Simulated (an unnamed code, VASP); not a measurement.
One calculation of RbCaZnC6N6, two programs

File INCAR:

```
ALGO = Normal
EDIFF = 1E-7
ENCUT = 520
GGA = PE
ISIF = 2
ISMEAR = 0
ISPIN = 2
LASPH = T
LCHARG = F
LORBIT = 11
LREAL = Auto
LWAVE = F
MAGMOM = 0 0 0 1 1 1 1 1 1 1 1 1 1 1 1
NBANDS = 60
NELM = 150
PREC = Accurate
SIGMA = 0.1
```

File KPOINTS:

```
k-points
0
Gamma
  4 4 4
```

POSCAR

```
RbCaZnC6N6
1.0
    0.0000000000      5.2970000000      5.2970000000
    5.2970000000      0.0000000000      5.2970000000
    5.2970000000      5.2970000000      0.0000000000
Rb Ca Zn C N
1 1 1 6 6
Direct
    0.7500000000      0.7500000000      0.7500000000
    0.5000000000      0.5000000000      0.5000000000
    0.0000000000      0.0000000000      0.0000000000
    0.8190485200      0.1809514800      0.1809514800
    0.1809514800      0.1809514800      0.8190485200
    0.8190485200      0.1809514800      0.8190485200
    0.1809514800      0.8190485200      0.8190485200
    0.8190485200      0.8190485200      0.1809514800
    0.1809514800      0.8190485200      0.1809514800
    0.7086086500      0.2913913500      0.2913913500
    0.2913913500      0.2913913500      0.7086086500
    0.7086086500      0.2913913500      0.7086086500
    0.2913913500      0.7086086500      0.7086086500
    0.7086086500      0.7086086500      0.2913913500
    0.2913913500      0.7086086500      0.2913913500
```

Input for the unnamed code:

```yaml
crystal:
  lattice:
    - [0.0, 5.297, 5.297]
    - [5.297, 0.0, 5.297]
    - [5.297, 5.297, 0.0]
  atoms:
    - { symbol: Rb, position: [0.75, 0.75, 0.75] }
    - { symbol: Ca, position: [0.5, 0.5, 0.5] }
    - { symbol: Zn, position: [0.0, 0.0, 0.0] }
    - { symbol: C, position: [0.81904852, 0.18095148, 0.18095148], spin: 1.0 }
    - { symbol: C, position: [0.18095148, 0.18095148, 0.81904852], spin: 1.0 }
    - { symbol: C, position: [0.81904852, 0.18095148, 0.81904852], spin: 1.0 }
    - { symbol: C, position: [0.18095148, 0.81904852, 0.81904852], spin: 1.0 }
    - { symbol: C, position: [0.81904852, 0.81904852, 0.18095148], spin: 1.0 }
    - { symbol: C, position: [0.18095148, 0.81904852, 0.18095148], spin: 1.0 }
    - { symbol: "N", position: [0.70860865, 0.29139135, 0.29139135], spin: 1.0 }
    - { symbol: "N", position: [0.29139135, 0.29139135, 0.70860865], spin: 1.0 }
    - { symbol: "N", position: [0.70860865, 0.29139135, 0.70860865], spin: 1.0 }
    - { symbol: "N", position: [0.29139135, 0.70860865, 0.70860865], spin: 1.0 }
    - { symbol: "N", position: [0.70860865, 0.70860865, 0.29139135], spin: 1.0 }
    - { symbol: "N", position: [0.29139135, 0.70860865, 0.29139135], spin: 1.0 }
basis:
  ecutwfc: 420
kpoints:
  mp_grid: { grid: [4, 4, 4] }
hamiltonian:
  xc: pbe
scf:
  occupations: { method: gaussian, width: 0.1 }
  lower_state_search: "off"
output:
  forces: true
  stress: true
  eigenvalues: true
  populations: true
magnetization:
  spin_polarized: true
```

Alike in both runs: task single point; functional PBE; k mesh 4 × 4 × 4; occupations gaussian, width 0.1 eV; collinear spin.

```csv
,VASP,unnamed code
version,VASP 6.6.1,unnamed code
potentials or method,"VASP PAW PBE potentials, release 64 (Rb_sv, Ca_sv, Zn, C, N)","scalar-relativistic, plane waves, PAW"
plane-wave cutoff (eV),520,420
valence electrons in the cell,85,85
```

|  | VASP | unnamed code | unnamed code less VASP |
| --- | --- | --- | --- |
| gap on the k mesh at the Fermi level (eV) | none | none | - |
| pressure (GPa) | 11.4 | 10.8 | -0.59 |
| rms of the force components (eV/Å) | 1.099 | 1.277 | +0.1784 |
| net moment per atom (μB) | 0.07 | 0.07 | 0.000 |
| size of the moment on the site where the two differ most (μB) | 0.09 | 0.04 | -0.051 |

Site moments also hang on the region over which each program counts them. Atom by atom the forces differ by 0.183 eV/Å (rms over components). A gap of «none» marks a metal or a gap that the smearing closes. The unnamed code's warnings: seeded moment not kept.

Noted on VASP's run: the standard files for N, O and F lose accuracy on very short bonds.

Run times:

|  | unnamed code | VASP |
| --- | --- | --- |
| wall time | 30 s | not given |
| run on | 1 thread | 1 core |
| processor | Intel Xeon Platinum 8488C (Sapphire Rapids) | Intel Xeon 6975P-C (Granite Rapids) |
| launch command | `dft run input.yaml --threads 1 --pin off --max-ram 2560MiB --backend cpu --events-out ev --progress --plain --runs-dir out` | `mpirun -np 1 vasp_std > vasp.out` |

Each time is that of a single run on a shared host, so it is rough. A time includes anything else that the run computed. The unnamed code was a development build.
